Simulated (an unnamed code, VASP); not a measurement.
# Two plane-wave programs on RbBr

The input POSCAR:

```
RbBr
1.0
    0.0000000000      3.4089137157      3.4749919312
    3.4089137157      0.0000000000      3.4749919312
    3.4089137157      3.4089137157      0.0000000000
Rb Br
1 1
Direct
    0.0000000000      0.0000000000      0.0000000000
    0.5000000000      0.5000000000      0.5000000000
```

INCAR.step1

```
PREC     = Accurate       # precision mode
ENCUT    = 520            # plane-wave cutoff, eV
ISMEAR   = 0              # smearing method
SIGMA    = 0.01           # smearing width, eV
LREAL    = F              # projectors in reciprocal space
LASPH    = T              # aspherical terms in the spheres
NELM     = 80             # most SCF steps
NBANDS   = 15             # bands
GGA      = PE             # functional
ALGO     = Normal         # electronic algorithm
EDIFF    = 1E-4           # SCF threshold, eV
LWAVE    = T              # write WAVECAR
LCHARG   = F              # write CHGCAR
```

The input INCAR.step2:

```
PREC     = Accurate       # precision mode
ENCUT    = 520            # plane-wave cutoff, eV
EDIFF    = 1E-7           # SCF threshold, eV
ISMEAR   = 0              # smearing method
SIGMA    = 0.01           # smearing width, eV
LREAL    = F              # projectors in reciprocal space
LASPH    = T              # aspherical terms in the spheres
NELM     = 80             # most SCF steps
ALGO     = Normal         # electronic algorithm
ISIF     = 2              # what is computed and relaxed
LWAVE    = F              # write WAVECAR
LCHARG   = F              # write CHGCAR
METAGGA  = R2SCAN         # meta-GGA
LMIXTAU  = T            
NBANDS   = 15             # bands
ISTART   = 1
```

The input KPOINTS:

```
regular mesh
0
Gamma
  6 6 6
```

Input for the unnamed code:

```yaml
crystal:
  lattice:
    - [0.0, 3.4089137157, 3.4749919312]
    - [3.4089137157, 0.0, 3.4749919312]
    - [3.4089137157, 3.4089137157, 0.0]
  atoms:
    - { symbol: Rb, position: [0.0, 0.0, 0.0] }
    - { symbol: Br, position: [0.5, 0.5, 0.5] }
kpoints:
  mp_grid: { grid: [6, 6, 6] }
  band_path:
    path:
      - [0.0, 0.0, 0.0]
      - [0.5, 0.0, 0.5]
      - [0.625, 0.25, 0.625]
      - [0.375, 0.375, 0.75]
      - [0.5, 0.5, 0.5]
      - [0.5, 0.25, 0.75]
    npoints: 1
hamiltonian:
  xc: r2scan
scf:
  occupations: { method: fixed }
  n_extra_bands: 4
output:
  forces: true
  stress: true
  eigenvalues: true
  write_density: true
  write_potential: true
  elf: true
  volumetric_format: npy
```

Change from the starting cell: epitaxial_xy strain -1.5%.

Alike in both runs: task single point; functional r2SCAN; k mesh 6 × 6 × 6; no spin polarisation.

```csv
,VASP,unnamed code
version,VASP 6.6.1,unnamed code
potentials or method,"VASP PAW PBE potentials, release 64 (Rb_sv, Br)","plane waves, PAW"
plane-wave cutoff (eV),520,500
occupations,"gaussian, width 0.01 eV",fixed
valence electrons in the cell,16,16
```

```tsv
	VASP	unnamed code	unnamed code less VASP
gap on the k mesh at the Fermi level (eV)	4.95	4.95	0.000
pressure (GPa)	0.5	0.4	-0.02
traceless stress, the component that is largest in VASP (GPa)	-0.44	-0.44	+0.003
```

VASP's potentials were made for PBE, not for r2SCAN.

Cost of the runs:

- unnamed code: 1.7 s of wall time on 4 threads of an Arm Neoverse V2, started by `dft run input.yaml --threads 4 --pin off --max-ram 4608MiB --backend cpu --events-out ev --progress --plain --runs-dir out`.

Each time is that of a single run on a shared host, so it is rough. A run may also have computed things that aren't shown. The unnamed code was a development build.
